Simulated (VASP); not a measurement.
**SiGe: single point with r2SCAN**

Crystal: SiGe.

```xyz
16
Lattice="6.4132 0.0000 0.0000 0.0000 6.4132 0.0000 0.0000 0.0000 6.4132" Properties=species:S:1:pos:R:3 pbc="T T T"
Ge    0.0434   -0.0126   -0.0124
Ge    0.0081    0.0146    3.2004
Ge   -0.0049    3.1756   -0.0103
Ge   -0.0004    3.1908    3.2256
Ge    3.1852    0.0341    0.0152
Ge    3.2325    0.0581    3.2189
Ge    3.2011    3.1647   -0.0196
Ge    3.2150    3.2135    3.2298
Si    1.5725    1.6210    1.5871
Si    1.5353    1.6024    4.8202
Si    1.6276    4.8039    1.6410
Si    1.5403    4.8153    4.7683
Si    4.8356    1.5505    1.5995
Si    4.7918    1.5382    4.7515
Si    4.8887    4.8391    1.5577
Si    4.7803    4.8182    4.8390
```

```
Program             : VASP 6.6.1
Task                : single point
Functional          : r2SCAN
Potentials or basis : VASP PAW PBE potentials, release 64 (Ge_d, Si)
Cutoff              : 520 eV
k mesh              : 2 × 2 × 2
Occupations         : fermi-dirac, width 0.039 eV
Spin                : no spin polarisation
```

```yaml
Pressure: -1.6 GPa
Largest_force: 0.360 eV/Å
Band_gap_on_the_k_mesh: zero (band 72 reaches 11.17 eV, above the bottom of band 73 at 7.58 eV)
```

Forces on the atoms (eV/Å):
```
Ge  -0.116 -0.105 -0.013
Ge  -0.016 -0.176 -0.107
Ge  -0.133  0.074  0.016
Ge  -0.174  0.085 -0.143
Ge  -0.020 -0.222 -0.018
Ge  -0.220 -0.247 -0.141
Ge  -0.014  0.135  0.053
Ge   0.009  0.085 -0.168
Si   0.144  0.069  0.121
Si   0.227  0.064  0.003
Si   0.161 -0.019 -0.032
Si   0.223 -0.011  0.108
Si  -0.022  0.190 -0.040
Si   0.089  0.174  0.227
Si  -0.129 -0.088  0.096
Si  -0.009 -0.007  0.040
```

Stress tensor (GPa, compression positive):
```
-1.75  0.04  0.03
 0.04 -1.67  0.04
 0.03  0.04 -1.28
```

Levels at points of the mesh, in eV from the Fermi level:
| k point | band 67 | band 68 | band 69 | band 70 | band 71 | band 72 | band 73 | band 74 | band 75 | band 76 |
| --- | --- | --- | --- | --- | --- | --- | --- | --- | --- | --- |
| (0.00, 0.00, 0.00) | -2.49 | -0.78 | -0.75 | -0.75 | -0.72 | 2.69 | 2.74 | 2.75 | 2.76 | 2.78 |
| (0.50, 0.00, 0.00) | -2.17 | -2.16 | 0.04 | 0.06 | 0.26 | 0.26 | 0.70 | 0.79 | 0.81 | 1.01 |
| (0.00, 0.50, 0.00) | -2.15 | -2.14 | 0.04 | 0.05 | 0.26 | 0.27 | 0.65 | 0.82 | 0.86 | 0.99 |
| (0.00, 0.00, 0.50) | -2.16 | -2.13 | 0.12 | 0.12 | 0.20 | 0.21 | 0.69 | 0.79 | 0.84 | 0.90 |
| (0.50, 0.50, 0.00) | -1.74 | -1.66 | -1.11 | -1.05 | -0.98 | -0.92 | -0.86 | -0.81 | -0.77 | -0.60 |
| (0.00, 0.50, 0.50) | -1.74 | -1.71 | -1.15 | -1.02 | -0.93 | -0.90 | -0.85 | -0.82 | -0.73 | -0.69 |
| (0.50, 0.00, 0.50) | -1.73 | -1.70 | -1.05 | -1.00 | -0.94 | -0.91 | -0.90 | -0.86 | -0.74 | -0.67 |
| (0.50, 0.50, 0.50) | -3.64 | -3.60 | -3.55 | -3.48 | -3.45 | -3.40 | 1.85 | 1.86 | 1.87 | 1.88 |

It took 33 min on 1 thread of Oxide Virtual Turin-like Processor, with other jobs on the host, peak memory 0.36 GiB.

Caveat: the k points lie up to 0.49 Å⁻¹ apart; the PAW data sets were made with another functional, which shifts forces and pressure a little.
